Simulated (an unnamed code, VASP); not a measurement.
# Si4F: VASP beside the unnamed code

The input INCAR:

```
SYSTEM = Si4F
  PREC = Accurate
  ENCUT = 600
  EDIFF = 1E-6
  ISMEAR = 0
  SIGMA = 0.1
  LREAL = .False.
  LASPH = .True.
  NELM = 80
  ALGO = Normal
  ISIF = 3
  LWAVE = .False.
  LCHARG = .False.
  GGA = PE
  IBRION = 2
  NSW = 100
  EDIFFG = -0.01
```

Contents of KPOINTS:

```
Automatic mesh
0
Gamma
  12 12 12
  0 0 0
```

The input POSCAR:

```
Si4F
1.0
   -2.1115983263      2.1115983263      4.6456514831
    2.1115983263     -2.1115983263      4.6456514831
    2.1115983263      2.1115983263     -4.6456514831
Si F
4 1
Direct
    0.7500000000      0.2500000000      0.5000000000
    0.2500000000      0.7500000000      0.5000000000
    0.3773779535      0.3773779535      0.0000000000
    0.6226220465      0.6226220465      0.0000000000
    0.0000000000      0.0000000000      0.0000000000
```

Input for the unnamed code:

```yaml
crystal:
  lattice:
    - [-2.1115983263, 2.1115983263, 4.6456514831]
    - [2.1115983263, -2.1115983263, 4.6456514831]
    - [2.1115983263, 2.1115983263, -4.6456514831]
  atoms:
    - { symbol: Si, position: [0.75, 0.25, 0.5] }
    - { symbol: Si, position: [0.25, 0.75, 0.5] }
    - { symbol: Si, position: [0.3773779535, 0.3773779535, 0.0] }
    - { symbol: Si, position: [0.6226220465, 0.6226220465, 0.0] }
    - { symbol: F, position: [0.0, 0.0, 0.0] }
basis:
  ecutwfc: 420
kpoints:
  mp_grid: { grid: [12, 12, 12] }
hamiltonian:
  xc: pbe
scf:
  occupations: { method: gaussian, width: 0.1 }
output:
  forces: true
  stress: true
  eigenvalues: true
  write_density: true
  write_potential: true
  elf: true
  volumetric_format: npy
relax:
  adjacent_minimum: "off"
  f_tol: 0.01
  max_steps: 80
  cell: { stress_tol: 0.05 }
```

Change from the starting cell: species swapped into the SrAl4 type (I4/mmm, No. 139).

Alike in both runs: task relaxation of cell and atoms; functional PBE; k mesh 12 × 12 × 12; occupations gaussian, width 0.1 eV; no spin polarisation.

|  | VASP | unnamed code |
| --- | --- | --- |
| version | VASP 6.6.1 | unnamed code |
| potentials or method | VASP PAW PBE potentials, release 64 (Si, F) | scalar-relativistic, plane waves, PAW |
| plane-wave cutoff (eV) | 600 | 420 |
| valence electrons in the cell | 23 | 23 |

```csv
,VASP,unnamed code,unnamed code less VASP
"gap on the k mesh at the Fermi level, each at its own relaxed structure (eV)",none,none,-
relaxed volume (Å³/atom),16.54,16.58,+0.038
relaxed length of the cell vector where the two differ most in proportion (Å),5.534,5.537,+0.0036
```

A gap of «none» marks a metal or a gap that the smearing closes.

Time and hardware:

|  | VASP | unnamed code |
| --- | --- | --- |
| wall time | not given | 28 s |
| run on | 1 core | 1 thread |
| processor | Intel Xeon 6975P-C (Granite Rapids) | Intel Xeon 6975P-C (Granite Rapids) |
| launch command | `mpirun -np 1 vasp_std > vasp.out` | `dft run input.yaml --threads 1 --pin off --max-ram 2560MiB --backend cpu --events-out ev --progress --plain --runs-dir out` |

Each run was timed once on a shared host, so it is rough. The unnamed code's time covers its whole relaxation, of 4 steps. The unnamed code was a development build. These times show the scale of the cost.
